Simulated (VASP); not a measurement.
# P in VASP: notebook, part 2 of 2

VASP 6.6.1.

## 3. Single point, r2SCAN (strain +0.030 along x and y, -0.030 along z)

POSCAR reads:

```
P
1.0
    3.3822395516      0.0000000000      0.0000000000
    0.0000000000     35.9027419197      0.0000000000
    0.0000000000      0.0000000000      4.4931221687
P
4
Direct
    0.0000000000      0.9702614300      0.5921507200
    0.0000000000      0.0297385700      0.4078492800
    0.5000000000      0.0297385700      0.0921507200
    0.5000000000      0.9702614300      0.9078492800
```

INCAR.step1 reads:

```
PREC = Accurate
ENCUT = 520
ISMEAR = 0
SIGMA = 0.05
LREAL = F
LASPH = T
NELM = 80
NBANDS = 18
GGA = PE
ALGO = Normal
EDIFF = 1E-4
LWAVE = T
LCHARG = F
```

INCAR.step2 reads:

```
PREC = Accurate
ENCUT = 520
EDIFF = 1E-6
ISMEAR = 0
SIGMA = 0.05
LREAL = F
LASPH = T
NELM = 80
ALGO = Normal
ISIF = 2
LWAVE = F
LCHARG = F
METAGGA = R2SCAN
LMIXTAU = T
NBANDS = 18
ISTART = 1
```

KPOINTS reads:

```
Automatic mesh
0
Gamma
  8 1 6
```

Potentials or basis: VASP PAW PBE potentials, release 64 (P).

Started as:

```sh
$ cat potpaw_PBE.64/P/POTCAR > POTCAR
$ cp INCAR.step1 INCAR
$ mpirun -np 1 vasp_std > vasp.out
$ cp INCAR.step2 INCAR
$ mpirun -np 1 vasp_std > vasp.out
```

OUTCAR:

```text
PREC = Accurate
   ENCUT = 520
   EDIFF = 1E-6
   ISMEAR = 0
   LREAL = F
   LASPH = T
   NELM = 80
   ISIF = 2
   METAGGA = R2SCAN
   ISTART = 1

 ion  position               nearest neighbor table
   1  0.000  0.970  0.592-   4 2.21   4 2.21   2 2.29
   2  0.000  0.030  0.408-   3 2.21   3 2.21   1 2.29
   3  0.500  0.030  0.092-   2 2.21   2 2.21   4 2.29
   4  0.500  0.970  0.908-   1 2.21   1 2.21   3 2.29

  LATTYP: Found a simple orthorhombic cell.
 ALAT       =     3.3822395516
 B/A-ratio  =     1.3284458715
 C/A-ratio  =    10.6150795566

  Lattice vectors:

 A1 = (  -3.3822395516,   0.0000000000,   0.0000000000)
 A2 = (   0.0000000000,   0.0000000000,   4.4931221687)
 A3 = (   0.0000000000,  35.9027419197,   0.0000000000)

Analysis of symmetry for initial positions (statically):
=====================================================================
 Subroutine PRICEL returns:
 Original cell was already a primitive cell.

 Routine SETGRP: Setting up the symmetry group for a
 simple orthorhombic supercell.

[... 165 lines left out ...]

  energy without entropy =      -35.71540036  energy(sigma->0) =      -35.71540036

 E-fermi :  -3.1962     XC(G=0):  -1.6918

 val. band max:       -3.4805507196   @ k =   0.0000   0.0000   0.0000
 cond. band min:      -2.6730133129   @ k =   0.0000   0.0000   0.0000
 fundamental gap:      0.8075374067
 Fermi energy:        -3.1962151393

 k-point     1 :       0.0000    0.0000    0.0000
  band No.  band energies     occupation
      1     -19.3163      2.00000
      2     -16.8231      2.00000
      3     -12.8377      2.00000
      4      -9.5404      2.00000
      5      -8.2565      2.00000
      6      -8.0939      2.00000
[... 397 lines left out ...]
      5      -8.8246      2.00000
      6      -8.8246      2.00000
[... 10 lines left out ...]
     17       3.1439      0.00000
     18       3.1439      0.00000

------------------------ aborting loop because EDIFF is reached ----------------------------------------

  FORCE on cell =-STRESS in cart. coord.  units (eV):
  Direction    XX          YY          ZZ          XY          YZ          ZX
  --------------------------------------------------------------------------------------
  -------------------------------------------------------------------------------------
  Total       -2.4121523     -1.7731430      0.8021337      0.0000000     -0.0000000      0.0000000
  in kB       -7.0832913     -5.2068388      2.3554677      0.0000000     -0.0000000      0.0000000
  external PRESSURE =      -3.3115541 kB  Pullay stress =       0.0000000 kB

 VOLUME and BASIS-vectors are now :
 -----------------------------------------------------------------------------
  energy-cutoff  :      520.00
  volume of cell :      545.61
      direct lattice vectors                 reciprocal lattice vectors
     3.382239552  0.000000000  0.000000000     0.295662086  0.000000000  0.000000000
     0.000000000 35.902741920  0.000000000     0.000000000  0.027853026  0.000000000
     0.000000000  0.000000000  4.493122169     0.000000000  0.000000000  0.222562388

 POSITION                                       TOTAL-FORCE (eV/Angst)
 -----------------------------------------------------------------------------------
      0.00000     34.83505      2.66061         0.000000      0.410687     -0.400901
      0.00000      1.06770      1.83252        -0.000000     -0.410687      0.400901
      1.69112      1.06770      0.41404         0.000000     -0.410687     -0.400901
      1.69112     34.83505      4.07908         0.000000      0.410687      0.400901
 -----------------------------------------------------------------------------------
    total drift:                               -0.000000      0.000000      0.000000

  FREE ENERGIE OF THE ION-ELECTRON SYSTEM (eV)
  ---------------------------------------------------
  free  energy   TOTEN  =       -35.7154003576 eV

  energy  without entropy=      -35.7154003576  energy(sigma->0) =      -35.71540036
```

OUTCAR.step1:

```text
PREC = Accurate
   ENCUT = 520
   ISMEAR = 0
   LREAL = F
[... 646 lines left out ...]
      0.00000     34.83505      2.66061        -0.000000      0.252810     -0.641579
      0.00000      1.06770      1.83252         0.000000     -0.252810      0.641579
      1.69112      1.06770      0.41404        -0.000000     -0.252810     -0.641579
      1.69112     34.83505      4.07908         0.000000      0.252810      0.641579
 -----------------------------------------------------------------------------------
    total drift:                               -0.000000      0.000000      0.000000

  FREE ENERGIE OF THE ION-ELECTRON SYSTEM (eV)
  ---------------------------------------------------
  free  energy   TOTEN  =       -21.4017888797 eV

  energy  without entropy=      -21.4017888797  energy(sigma->0) =      -21.40178888
```

OSZICAR.step1:

```text
N       E                     dE             d eps       ncg     rms          rms(c)
DAV:   1     0.138203137345E+03    0.13820E+03   -0.54009E+03   728   0.714E+02
DAV:   2    -0.321334859092E+01   -0.14142E+03   -0.13269E+03  1218   0.130E+02
DAV:   3    -0.211796876551E+02   -0.17966E+02   -0.17896E+02   960   0.561E+01
DAV:   4    -0.215752197646E+02   -0.39553E+00   -0.39402E+00   990   0.108E+01
DAV:   5    -0.215865465023E+02   -0.11327E-01   -0.11319E-01  1056   0.180E+00    0.102E+01
DAV:   6    -0.214636381551E+02    0.12291E+00   -0.66006E-02   960   0.127E+00    0.600E+00
DAV:   7    -0.214019395097E+02    0.61699E-01   -0.11990E-01   908   0.171E+00    0.271E-01
DAV:   8    -0.214016296515E+02    0.30986E-03   -0.75264E-03   992   0.479E-01    0.119E-01
DAV:   9    -0.214014970818E+02    0.13257E-03   -0.38116E-04  1114   0.109E-01    0.121E-01
DAV:  10    -0.214013094019E+02    0.18768E-03   -0.12723E-04   808   0.512E-02    0.756E-02
DAV:  11    -0.214011706309E+02    0.13877E-03   -0.15545E-04   832   0.525E-02    0.268E-02
DAV:  12    -0.214014638302E+02   -0.29320E-03   -0.19338E-04   748   0.498E-02    0.271E-02
DAV:  13    -0.214015686648E+02   -0.10483E-03   -0.12626E-05   686   0.173E-02    0.246E-02
DAV:  14    -0.214017271215E+02   -0.15846E-03   -0.10587E-05   708   0.158E-02    0.129E-02
DAV:  15    -0.214017888797E+02   -0.61758E-04   -0.19434E-06   652   0.724E-03
   1 F= -.21401789E+02 E0= -.21401789E+02  d E =-.230503E-13
```

Run time: 12 min. Hardware: 1 thread of Intel Xeon 6975P-C (Granite Rapids), shared host; peak memory 0.71 GiB.

Results:

```
Free energy            : -35.7154 eV
Largest force          : 0.574 eV/Å
Band gap on the k mesh : 0.81 eV
```

Forces on the atoms (eV/Å):
```
P    0.000  0.411 -0.401
P    0.000 -0.411  0.401
P    0.000 -0.411 -0.401
P    0.000  0.411  0.401
```

Caveat: the cell differs from its parent crystal (strain +0.030 along x and y, -0.030 along z); there is no dipole correction, which matters where the two faces differ; the PAW data sets were made with another functional, which shifts forces and pressure a little.

## 4. Single point, r2SCAN (strain +0.030 along x and y, +0.000 along z)

Changes to POSCAR since step 3:

```diff
@@ -4,3 +4,3 @@
     0.0000000000     35.9027419197      0.0000000000
-    0.0000000000      0.0000000000      4.4931221687
+    0.0000000000      0.0000000000      4.6320847100
 P
```

INCAR.step1 reads:

```
PREC = Accurate
ENCUT = 520
ISMEAR = 0
SIGMA = 0.05
LREAL = False
LASPH = True
NELM = 60
NBANDS = 18
GGA = PE
ALGO = Normal
EDIFF = 1E-4
LWAVE = True
LCHARG = False
```

INCAR.step2 reads:

```
PREC = Accurate
ENCUT = 520
EDIFF = 1E-6
ISMEAR = 0
SIGMA = 0.05
LREAL = False
LASPH = True
NELM = 60
ALGO = Normal
ISIF = 2
LWAVE = False
LCHARG = True
METAGGA = R2SCAN
LMIXTAU = True
LELF = True
LVHAR = True
NBANDS = 18
ISTART = 1
```

KPOINTS reads:

```
regular mesh
0
Gamma
  8 1 6
```

Potentials or basis: VASP PAW PBE potentials, release 64 (P).

Started as:

```sh
$ cat potpaw_PBE.64/P/POTCAR > POTCAR
$ cp INCAR.step1 INCAR
$ mpirun -np 1 vasp_std > vasp.out
$ cp INCAR.step2 INCAR
$ mpirun -np 1 vasp_std > vasp.out
```

OUTCAR:

```text
PREC = Accurate
   ENCUT = 520
   EDIFF = 1E-6
   ISMEAR = 0
   LREAL = False
   LASPH = True
   NELM = 60
   ISIF = 2
   METAGGA = R2SCAN
   ISTART = 1

 ion  position               nearest neighbor table
   1  0.000  0.970  0.592-   4 2.24   4 2.24   2 2.30
   2  0.000  0.030  0.408-   3 2.24   3 2.24   1 2.30
   3  0.500  0.030  0.092-   2 2.24   2 2.24   4 2.30
   4  0.500  0.970  0.908-   1 2.24   1 2.24   3 2.30

  LATTYP: Found a simple orthorhombic cell.
[... 614 lines left out ...]

  FORCE on cell =-STRESS in cart. coord.  units (eV):
  Direction    XX          YY          ZZ          XY          YZ          ZX
  --------------------------------------------------------------------------------------
  -------------------------------------------------------------------------------------
  Total       -3.3502365     -1.9923921     -1.1570874      0.0000000      0.0000000      0.0000000
  in kB       -9.5428386     -5.6751444     -3.2958562      0.0000000      0.0000000      0.0000000
  external PRESSURE =      -6.1712797 kB  Pullay stress =       0.0000000 kB

 VOLUME and BASIS-vectors are now :
 -----------------------------------------------------------------------------
  energy-cutoff  :      520.00
  volume of cell :      562.48
      direct lattice vectors                 reciprocal lattice vectors
     3.382239552  0.000000000  0.000000000     0.295662086  0.000000000  0.000000000
     0.000000000 35.902741920  0.000000000     0.000000000  0.027853026  0.000000000
     0.000000000  0.000000000  4.632084710     0.000000000  0.000000000  0.215885516

 POSITION                                       TOTAL-FORCE (eV/Angst)
 -----------------------------------------------------------------------------------
      0.00000     34.83505      2.74289        -0.000000      0.462072      0.014624
      0.00000      1.06770      1.88919        -0.000000     -0.462072     -0.014624
      1.69112      1.06770      0.42685        -0.000000     -0.462072      0.014624
      1.69112     34.83505      4.20523         0.000000      0.462072     -0.014624
 -----------------------------------------------------------------------------------
    total drift:                               -0.000000      0.000000     -0.000000

  FREE ENERGIE OF THE ION-ELECTRON SYSTEM (eV)
  ---------------------------------------------------
  free  energy   TOTEN  =       -35.7107706985 eV

  energy  without entropy=      -35.7107706985  energy(sigma->0) =      -35.71077070
```

It took 12 min on 1 thread of Intel Xeon 6975P-C (Granite Rapids), shared host; peak memory 0.73 GiB.

What came out:

```yaml
Free_energy: -35.7108 eV
Largest_force: 0.462 eV/Å
Band_gap_on_the_k_mesh: 1.00 eV
```

Forces on the atoms (eV/Å):
```
P    0.000  0.462  0.015
P    0.000 -0.462 -0.015
P    0.000 -0.462  0.015
P    0.000  0.462 -0.015
```

Caveat: the cell differs from its parent crystal (strain +0.030 along x and y, +0.000 along z); there is no dipole correction, which matters where the two faces differ; the PAW data sets were made with another functional, which shifts forces and pressure a little.

## 5. Overview

| cell | gap on the mesh (eV) | largest force (eV/Å) |
| --- | --- | --- |
| a = 3.234, b = 34.334, c = 4.771 Å, 4 atoms | 1.39 | 0.48 |
| a = 3.382, b = 35.903, c = 4.493 Å, 4 atoms | 0.81 | 0.57 |
| a = 3.382, b = 35.903, c = 4.632 Å, 4 atoms | 1.00 | 0.46 |

Alike in all rows: task single point; level r2SCAN; potentials or basis VASP PAW PBE potentials, release 64 (P); no spin polarisation; k mesh 8 × 1 × 6; cutoff (eV) 520; smearing gaussian 0.05 eV.

Caveats: there is no dipole correction, which matters where the two faces differ; the PAW data sets were made with another functional, which shifts forces and pressure a little.

Total energies depend on the potentials used, so only differences within one code and one set of settings carry meaning.
